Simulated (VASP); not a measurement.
A run of VASP 6.6.1:

Contents of INCAR:

```
SYSTEM = TaTeS
PREC     = Accurate       ! precision mode
ENCUT    = 400            ! plane-wave cutoff, eV
EDIFF    = 1E-6           ! SCF threshold, eV
ISMEAR   = 0              ! smearing method
SIGMA    = 0.1            ! smearing width, eV
LREAL    = .False.        ! projectors in reciprocal space
LASPH    = .True.         ! aspherical terms in the spheres
NELM     = 120            ! most SCF steps
ALGO     = Normal         ! electronic algorithm
ISIF     = 2              ! what is computed and relaxed
LWAVE    = .False.        ! write WAVECAR
LCHARG   = .False.        ! write CHGCAR
LDIPOL   = .True.       
IDIPOL   = 3            
DIPOL    = 0.5 0.5 0.500
GGA      = PE             ! functional
IVDW     = 12             ! dispersion correction
NBANDS   = 18             ! bands
GGA_COMPAT= .False.      
NELMDL   = -8
```

File KPOINTS:

```
Automatic mesh
0
Gamma
  6 6 1
  0 0 0
```

File POSCAR:

```
TaTeS
1.0
    3.4862894916      0.0000000000      0.0000000000
   -1.7431447458      3.0192152646      0.0000000000
    0.0000000000      0.0000000000     32.0000000000
Ta S Te
1 1 1
Direct
    0.0000000000      0.0000000000      0.5055812398
    0.3333333333      0.6666666667      0.5499351409
    0.3333333333      0.6666666667      0.4444836192
```

Potentials or basis: VASP PAW PBE potentials, release 64 (Ta_pv, S, Te).

Run with:

```bash
$ cat potpaw_PBE.64/Ta_pv/POTCAR potpaw_PBE.64/S/POTCAR potpaw_PBE.64/Te/POTCAR > POTCAR
$ mpirun -np 1 vasp_std > vasp.out
```

Hardware: 1 thread of Intel Xeon 8259CL, on a shared host.

Estimate the wall time of this run.

It took 48 s on 1 thread of Intel Xeon 8259CL, on a shared host, peak memory 0.35 GiB. Counts: scf iterations 25, k points 7.
